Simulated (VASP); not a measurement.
# CsH (P1) in VASP: notebook

The runs below take CsH through single point, with PBE.

Program: VASP 6.6.1. These are calculated values, not measurements. Logs are shortened: lines on timing, memory, paths and dates and some standing lists are left out, and cuts for length are marked.

## 1. The cell of the first run

The typed cell holds 4 atoms: a = 5.339 Å, b = 5.339 Å, c = 6.352 Å, α = 90.00°, β = 90.00°, γ = 120.00°.

## 2. Single point, PBE

INCAR

```
ALGO     = Normal         # electronic algorithm
EDIFF    = 1E-6           # SCF threshold, eV
ENCUT    = 520            # plane-wave cutoff, eV
GGA      = PE             # functional
ISIF     = 2              # what is computed and relaxed
ISMEAR   = -1             # smearing method
LASPH    = True           # aspherical terms in the spheres
LCHARG   = False          # write CHGCAR
LREAL    = False          # projectors in reciprocal space
LWAVE    = False          # write WAVECAR
NBANDS   = 18             # bands
NELM     = 100            # most SCF steps
PREC     = Accurate       # precision mode
SIGMA    = 0.19           # smearing width, eV
```

KPOINTS

```
k-points
0
Gamma
  6 6 2
```

POSCAR

```
CsH
1.0
    5.3394202767     -0.0000000001      0.0000000000
   -2.6697101383      4.6240736011      0.0000000000
    0.0000000000      0.0000000000      6.3516047824
Cs H
2 2
Direct
    0.3438647405      0.6804878710     -0.0667571448
    0.6578699834      0.3203015626      0.4409317166
    0.1784759241      0.5677260413      0.4985099213
    0.5927939536      0.3281850876      0.9854503255
```

Potentials or basis: VASP PAW PBE potentials, release 64 (Cs_sv, H).

The run is started by

```console
> cat potpaw_PBE.64/Cs_sv/POTCAR potpaw_PBE.64/H/POTCAR > POTCAR
> mpirun -np 1 vasp_std > vasp.out
```

OUTCAR:

```text
EDIFF = 1E-6
   ENCUT = 520
   GGA = PE
   ISIF = 2
   ISMEAR = -1
   LASPH = True
   LREAL = False
   NELM = 100
   PREC = Accurate

 ion  position               nearest neighbor table
   1  0.344  0.680  0.933-
   2  0.658  0.320  0.441-
   3  0.178  0.568  0.499-
   4  0.593  0.328  0.985-

  LATTYP: Found a hexagonal cell.
 ALAT       =     5.3394202767
 C/A-ratio  =     1.1895682402

  Lattice vectors:

 A1 = (   5.3394202767,  -0.0000000001,   0.0000000000)
 A2 = (  -2.6697101383,   4.6240736011,   0.0000000000)
 A3 = (   0.0000000000,   0.0000000000,   6.3516047824)

Analysis of symmetry for initial positions (statically):
=====================================================================
 Subroutine PRICEL returns:
 Original cell was already a primitive cell.

 Routine SETGRP: Setting up the symmetry group for a
 hexagonal supercell.

 Subroutine GETGRP returns: Found  1 space group operations
 (whereof  1 operations were pure point group operations)
 out of a pool of 24 trial point group operations.

The static configuration has the point symmetry C_1 .

Analysis of symmetry for dynamics (positions and initial velocities):
=====================================================================
 Subroutine PRICEL returns:
 Original cell was already a primitive cell.

 Routine SETGRP: Setting up the symmetry group for a
 hexagonal supercell.

 Subroutine GETGRP returns: Found  1 space group operations
 (whereof  1 operations were pure point group operations)
 out of a pool of 24 trial point group operations.

The dynamic configuration has the point symmetry C_1 .

 Subroutine INISYM returns: Found  1 space group operations
 (whereof  1 operations are pure point group operations),
 and found     1 'primitive' translations

----------------------------------------------------------------------------------------

                                     Primitive cell

  volume of cell :     156.8203

  direct lattice vectors                    reciprocal lattice vectors
     5.339420277 -0.000000000  0.000000000     0.187286250  0.108129767  0.000000000
    -2.669710138  4.624073601  0.000000000     0.000000000  0.216259534  0.000000000
     0.000000000  0.000000000  6.351604782     0.000000000  0.000000000  0.157440526

  length of vectors
     5.339420277  5.339420277  6.351604782     0.216259534  0.216259534  0.157440526

  position of ions in fractional coordinates (direct lattice)
     0.343864741  0.680487871  0.933242855
     0.657869983  0.320301563  0.440931717
     0.178475924  0.567726041  0.498509921
     0.592793954  0.328185088  0.985450325

  ion indices of the primitive-cell ions
   primitive index   ion index
                 1           1
                 2           2
                 3           3
                 4           4

----------------------------------------------------------------------------------------

 KPOINTS: k-points

Automatic generation of k-mesh.
 Grid dimensions read from file:
 generate k-points for:    6    6    2

 Generating k-lattice:

  Cartesian coordinates                     Fractional coordinates (reciprocal lattice)
     0.031214375  0.018021628  0.000000000     0.166666667  0.000000000  0.000000000
     0.000000000  0.036043256  0.000000000     0.000000000  0.166666667  0.000000000
     0.000000000  0.000000000  0.078720263     0.000000000  0.000000000  0.500000000

  Length of vectors
     0.036043256  0.036043256  0.078720263

  Shift w.r.t. Gamma in fractional coordinates (k-lattice)
     0.000000000  0.000000000  0.000000000

 Subroutine IBZKPT returns following result:
 ===========================================

 Found     40 irreducible k-points:

 Following reciprocal coordinates:
            Coordinates               Weight
  0.000000  0.000000  0.000000      1.000000
  0.166667  0.000000  0.000000      2.000000
 -0.000000  0.166667  0.000000      2.000000
 -0.166667  0.166667  0.000000      2.000000
  0.333333 -0.000000  0.000000      2.000000
  0.000000  0.333333  0.000000      2.000000
[... 16 lines left out ...]
 -0.000000  0.166667  0.500000      2.000000
 -0.166667  0.166667  0.500000      2.000000
 [... further k-points ...]
   k-points           NKPTS =     40   k-points in BZ     NKDIM =     40   number of bands    NBANDS=     18
   number of dos      NEDOS =    301   number of ions     NIONS =      4
   total plane-waves  NPLWV =  76800
   dimension x,y,z NGX =    40 NGY =   40 NGZ =   48
   dimension x,y,z NGXF=    80 NGYF=   80 NGZF=   96
   ions per type =               2   2
   NGX,Y,Z   is equivalent  to a cutoff of  12.45, 12.45, 12.56 a.u.
   NGXF,Y,Z  is equivalent  to a cutoff of  24.91, 24.91, 25.13 a.u.
 SYSTEM =  unknown system
   PREC   = accura    normal or accurate (medium, high low for compatibility)
   ISTART =      0    job   : 0-new  1-cont  2-samecut
   ICHARG =      2    charge: 1-file 2-atom 10-const
   ISPIN  =      1    spin polarized calculation?
   LNONCOLLINEAR =      F non collinear calculations
   LSORBIT =      F    spin-orbit coupling
   LASPH  =      T    aspherical Exc in radial PAW
   ENCUT  =  520.0 eV  38.22 Ry    6.18 a.u.   9.93  9.93 11.81*2*pi/ulx,y,z
   NELM   =    100;   NELMIN=  2; NELMDL= -5     # of ELM steps
   EDIFF  = 0.1E-05   stopping-criterion for ELM
   LREAL  =      F    real-space projection
   EDIFFG = 0.1E-04   stopping-criterion for IOM
   NSW    =      0    number of steps for IOM
   IBRION =     -1    ionic relax: 0-MD 1-quasi-New 2-CG
   NFREE  =      0    steps in history (QN), initial steepest desc. (CG)
   ISIF   =      2    stress and relaxation
   ISYM   =      2    0-nonsym 1-usesym 2-fastsym
   POTIM  = 0.5000    time-step for ionic-motion
   TEBEG  =    0.0;   TEEND  =   0.0 temperature during run
   PSTRESS=    0.0 pullay stress
   NELECT =      20.0000    total number of electrons
   NUPDOWN=      -1.0000    fix difference up-down
   EMIN   =  10.00;   EMAX   =-10.00  energy-range for DOS
   EFERMI =   0.00;   METHOD = LEGACY
   ISMEAR =    -1;   SIGMA  =   0.19  broadening in eV -4-tet -1-fermi 0-gaus
   EFERMI_NEDOS =   21; number of points for ismear=-14 and -15
   IALGO  =     38    algorithm
   IMIX   =      4    mixing-type and parameters
     AMIX     =   0.40;   BMIX     =  1.00
     AMIX_MAG =   1.60;   BMIX_MAG =  1.00
  volume/ion in A,a.u.               =      39.21       264.57
  Fermi-wavevector in a.u.,A,eV,Ry     =   0.824045  1.557219  9.239030  0.679050
  Thomas-Fermi vector in A             =   1.935661
   LORBIT       =      0    0 simple, 1 ext, 2 COOP (PROOUT), +10 PAW based schemes
   GGA     = PE    functional components
   LHFCALC =     F    Hartree Fock is set to
   AEXX    =    0.0000 exact exchange contribution
   IVDW    =     0    specifies the selected vdW correction
   LEPSILON=     F    determine dielectric tensor
   LRPA    =     F    only Hartree local field effects (RPA)
 non-spin polarized calculation
  energy-cutoff  :      520.00
  volume of cell :      156.82
 maximum number of plane-waves:      4238
   NGX = 19   NGY = 19   NGZ = 23

 number of electron      20.0000000 magnetization

 Free energy of the ion-electron system (eV)
  ---------------------------------------------------
  ext. energy  EPLUGINS =         0.00000000
  ---------------------------------------------------
  free energy    TOTEN  =        -8.59146529 eV

  energy without entropy =       -8.58892255  energy(sigma->0) =       -8.59019392

 E-fermi :   0.8437     XC(G=0):  -6.3240

 val. band max:       -0.4177571236   @ k =   0.5000  -0.0000   0.5000
 cond. band min:       2.1888651678   @ k =   0.5000  -0.0000   0.5000
 fundamental gap:      2.6066222914
 Fermi energy:         0.8437161110

 k-point     1 :       0.0000    0.0000    0.0000
  band No.  band energies     occupation
      1     -21.8550      2.00000
      2     -21.7344      2.00000
      3      -8.9921      2.00000
      4      -8.7685      2.00000
      5      -8.7165      2.00000
      6      -8.5017      2.00000
[... 10 lines left out ...]
     17       4.8074      0.00000
     18       5.0638      0.00000

 k-point     2 :       0.1667    0.0000    0.0000
  band No.  band energies     occupation
      1     -21.8493      2.00000
      2     -21.7369      2.00000
      3      -8.9569      2.00000
      4      -8.7962      2.00000
      5      -8.7499      2.00000
      6      -8.5521      2.00000
[... 10 lines left out ...]
     17       4.9853      0.00000
     18       5.4986      0.00000

 k-point     3 :      -0.0000    0.1667    0.0000
  band No.  band energies     occupation
      1     -21.8485      2.00000
      2     -21.7378      2.00000
      3      -8.9518      2.00000
      4      -8.8005      2.00000
      5      -8.7389      2.00000
      6      -8.5490      2.00000
[... 10 lines left out ...]
     17       4.8448      0.00000
     18       5.5287      0.00000

 k-point     4 :      -0.1667    0.1667    0.0000
  band No.  band energies     occupation
      1     -21.8490      2.00000
      2     -21.7371      2.00000
      3      -8.9557      2.00000
      4      -8.7963      2.00000
      5      -8.7441      2.00000
      6      -8.5527      2.00000
[... 10 lines left out ...]
     17       4.9604      0.00000
     18       5.5425      0.00000

 k-point     5 :       0.3333   -0.0000    0.0000
  band No.  band energies     occupation
      1     -21.8368      2.00000
      2     -21.7429      2.00000
      3      -8.8769      2.00000
      4      -8.8624      2.00000
      5      -8.8015      2.00000
      6      -8.6390      2.00000
[... 10 lines left out ...]
     17       5.5664      0.00000
     18       6.0804      0.00000

 k-point     6 :       0.0000    0.3333    0.0000
  band No.  band energies     occupation
      1     -21.8337      2.00000
      2     -21.7462      2.00000
      3      -8.8840      2.00000
      4      -8.8231      2.00000
      5      -8.7795      2.00000
      6      -8.6590      2.00000
[... 10 lines left out ...]
     17       5.2346      0.00000
     18       6.4683      0.00000

 k-point     7 :      -0.3333    0.3333    0.0000
  band No.  band energies     occupation
      1     -21.8359      2.00000
      2     -21.7438      2.00000
      3      -8.8834      2.00000
      4      -8.8365      2.00000
      5      -8.7982      2.00000
      6      -8.6504      2.00000
[... 10 lines left out ...]
     17       5.3501      0.00000
     18       6.3770      0.00000

 k-point     8 :       0.5000   -0.0000    0.0000
  band No.  band energies     occupation
      1     -21.8298      2.00000
      2     -21.7468      2.00000
      3      -8.9095      2.00000
      4      -8.8279      2.00000
      5      -8.8111      2.00000
      6      -8.6690      2.00000
[... 10 lines left out ...]
     17       5.9463      0.00000
     18       6.2486      0.00000
[... 229 lines left out ...]
     17       5.8475      0.00000
     18       6.2145      0.00000

 k-point    20 :       0.3333    0.3333    0.0000
  band No.  band energies     occupation
      1     -21.8236      2.00000
      2     -21.7514      2.00000
      3      -8.9227      2.00000
      4      -8.7803      2.00000
      5      -8.7653      2.00000
      6      -8.6858      2.00000
[... 10 lines left out ...]
     17       5.3723      0.00000
     18       6.2095      0.00000

 k-point    21 :       0.0000    0.0000    0.5000
  band No.  band energies     occupation
      1     -21.8306      2.00000
      2     -21.7589      2.00000
      3      -8.7703      2.00000
      4      -8.6966      2.00000
      5      -8.6660      2.00000
      6      -8.6458      2.00000
[... 10 lines left out ...]
     17       5.5192      0.00000
     18       5.7604      0.00000

 k-point    22 :       0.1667    0.0000    0.5000
  band No.  band energies     occupation
      1     -21.8290      2.00000
      2     -21.7572      2.00000
      3      -8.8588      2.00000
      4      -8.8271      2.00000
      5      -8.6743      2.00000
      6      -8.5738      2.00000
[... 10 lines left out ...]
     17       5.5246      0.00000
     18       5.9788      0.00000

 k-point    23 :      -0.0000    0.1667    0.5000
  band No.  band energies     occupation
      1     -21.8288      2.00000
      2     -21.7573      2.00000
      3      -8.8837      2.00000
      4      -8.8232      2.00000
      5      -8.6594      2.00000
      6      -8.6048      2.00000
[... 10 lines left out ...]
     17       5.6175      0.00000
     18       5.9149      0.00000

 k-point    24 :      -0.1667    0.1667    0.5000
  band No.  band energies     occupation
      1     -21.8288      2.00000
      2     -21.7573      2.00000
      3      -8.8678      2.00000
      4      -8.8014      2.00000
      5      -8.6840      2.00000
      6      -8.6222      2.00000
[... 10 lines left out ...]
     17       5.6268      0.00000
     18       5.9735      0.00000

 [... further k-points ...]

------------------------ aborting loop because EDIFF is reached ----------------------------------------

  FORCE on cell =-STRESS in cart. coord.  units (eV):
  Direction    XX          YY          ZZ          XY          YZ          ZX
  --------------------------------------------------------------------------------------
  -------------------------------------------------------------------------------------
  Total        1.6482520      0.5627758      0.9357524      0.5307525      0.2089391      0.4824794
  in kB       16.8396042      5.7496798      9.5602492      5.4225096      2.1346568      4.9293208
  external PRESSURE =      10.7165111 kB  Pullay stress =       0.0000000 kB

 VOLUME and BASIS-vectors are now :
 -----------------------------------------------------------------------------
  energy-cutoff  :      520.00
  volume of cell :      156.82
      direct lattice vectors                 reciprocal lattice vectors
     5.339420277 -0.000000000  0.000000000     0.187286250  0.108129767  0.000000000
    -2.669710138  4.624073601  0.000000000     0.000000000  0.216259534  0.000000000
     0.000000000  0.000000000  6.351604782     0.000000000  0.000000000  0.157440526

 POSITION                                       TOTAL-FORCE (eV/Angst)
 -----------------------------------------------------------------------------------
      0.01933      3.14663      5.92759        -0.264488      0.001750      0.184076
      2.65753      1.48110      2.80062        -0.903912     -0.499137      0.028296
     -0.56271      2.62521      3.16634         0.907157      0.523617     -0.069523
      2.28902      1.51755      6.25919         0.261243     -0.026231     -0.142848
 -----------------------------------------------------------------------------------
    total drift:                                0.000314      0.000253     -0.000098

  FREE ENERGIE OF THE ION-ELECTRON SYSTEM (eV)
  ---------------------------------------------------
  free  energy   TOTEN  =        -8.5914652920 eV

  energy  without entropy=       -8.5889225467  energy(sigma->0) =       -8.59019392
```

Run time: 2.5 min. Hardware: 1 thread of Intel Xeon 8259CL, shared host; peak memory 0.3 GiB.

What came out:

```
Free energy            : -8.5915 eV
Pressure               : 1.1 GPa
Largest force          : 1.050 eV/Å
Band gap on the k mesh : 2.61 eV
```

Forces on the atoms (eV/Å):
```
Cs  -0.264  0.002  0.184
Cs  -0.904 -0.499  0.028
H    0.907  0.524 -0.070
H    0.261 -0.026 -0.143
```

Caveat: the k points lie up to 0.49 Å⁻¹ apart; the atoms stand as in a frame of molecular dynamics; spin-orbit coupling is left out, which moves the levels of the heavy elements; forces of over 1 eV/Å act on the atoms, so gaps and moduli don't describe the material at rest. A k mesh can miss the band edges.

(Continued in part 2 of 2.)
